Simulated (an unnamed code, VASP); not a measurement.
**Two plane-wave programs on FeO2**

INCAR

```
ALGO = Normal ; EDIFF = 1E-6
ENCUT = 600 ; GGA = PS
GGA_COMPAT = F ; ISIF = 2
ISMEAR = -1 ; ISPIN = 2
ISYM = 0 ; LASPH = T
LCHARG = F ; LDAU = T
LDAUJ = 0 0 ; LDAUL = 2 -1
LDAUPRINT = 1 ; LDAUTYPE = 2
LDAUU = 6.02 0 ; LMAXMIX = 4
LORBIT = 11 ; LREAL = F
LWAVE = F ; MAGMOM = 3.8 3.8 0 0 0 0
NBANDS = 33 ; NELM = 200
PREC = Accurate ; SIGMA = 0.1
```

File KPOINTS:

```
k-points
0
Gamma
  4 4 6
```

The input POSCAR:

```
FeO2
1.0
    4.6219899100      0.0000000000      0.0000000000
    0.0000000000      4.6219899100      0.0000000000
    0.0000000000      0.0000000000      3.0382728200
Fe O
2 4
Direct
    0.0000000000      0.0000000000      0.0000000000
    0.5000000000      0.5000000000      0.5000000000
    0.3040000000      0.3040000000      0.0000000000
    0.6960000000      0.6960000000      0.0000000000
    0.8040000000      0.1960000000      0.5000000000
    0.1960000000      0.8040000000      0.5000000000
```

Input for the unnamed code:

```yaml
crystal:
  lattice:
    - [4.62198991, 0.0, 0.0]
    - [0.0, 4.62198991, 0.0]
    - [0.0, 0.0, 3.03827282]
  atoms:
    - { symbol: Fe, position: [0.0, 0.0, 0.0], spin: 3.8 }
    - { symbol: Fe, position: [0.5, 0.5, 0.5], spin: 3.8 }
    - { symbol: O, position: [0.304, 0.304, 0.0] }
    - { symbol: O, position: [0.696, 0.696, 0.0] }
    - { symbol: O, position: [0.804, 0.196, 0.5] }
    - { symbol: O, position: [0.196, 0.804, 0.5] }
  symmetry: { detect: false }
kpoints:
  mp_grid: { grid: [4, 4, 6], shift: [0, 0, 0] }
magnetization:
  spin_polarized: true
scf:
  occupations: { method: fermi_dirac }
hamiltonian:
  pseudopotentials: { kind: paw }
  xc: pbesol
  hubbard:
    projectors: all-electron-ortho-atomic
    sites: [{ species: Fe, l: d, u_eff: 6.02 }]
basis:
  ecutwfc: 420
output:
  forces: true
  stress: true
  eigenvalues: true
```

Alike in both runs: task single point; functional PBEsol; k mesh 4 × 4 × 6; collinear spin; Hubbard terms Fe d U = 6.02 eV.

```csv
,VASP,unnamed code
version,VASP 6.6.1,unnamed code
potentials or method,"VASP PAW PBE potentials, release 64 (Fe, O), cutoff 600 eV",PAW plane waves
occupations,"fermi-dirac, width 0.1 eV",fermi-dirac
valence electrons in the cell,40,56
```

|  | VASP | unnamed code | unnamed code less VASP |
| --- | --- | --- | --- |
| gap on the k mesh at the Fermi level (eV) | none | none | - |
| pressure (GPa) | -13.7 | -10.2 | +3.51 |
| traceless stress, the component that is largest in VASP (GPa) | -2.70 | -1.64 | +1.058 |
| rms of the force components (eV/Å) | 0.206 | 0.229 | +0.0234 |
| net moment per atom (μB) | 1.38 | 1.36 | -0.017 |
| size of the moment on the site where the two differ most (μB) | 4.19 | 3.76 | -0.431 |

VASP's potentials were made for PBE, not for PBEsol. Site moments also hang on the region over which each program counts them. The programs project onto different local orbitals, so the same U acts differently, and such runs can settle in different states. Atom by atom the forces differ by 0.023 eV/Å (rms over components). A gap of «none» marks a metal or a gap that the smearing closes. VASP's potentials hold 40 valence electrons a cell and the unnamed code's 56, so a difference there can come from the potentials and not from the codes. The unnamed code's warnings: filled band counts differ across k points.

How long it took:

- unnamed code: 41 s of wall time on 1 thread of an Intel Xeon 6975P-C (Granite Rapids), started by `dft run input.yaml --threads 1 --pin off --max-ram 2560MiB --backend cpu --events-out ev --progress --plain --runs-dir out`.

Each run was timed once on a host shared with other jobs, which can slow it. A time includes anything else that the run computed. The unnamed code was a development build. These times show the scale of the cost.
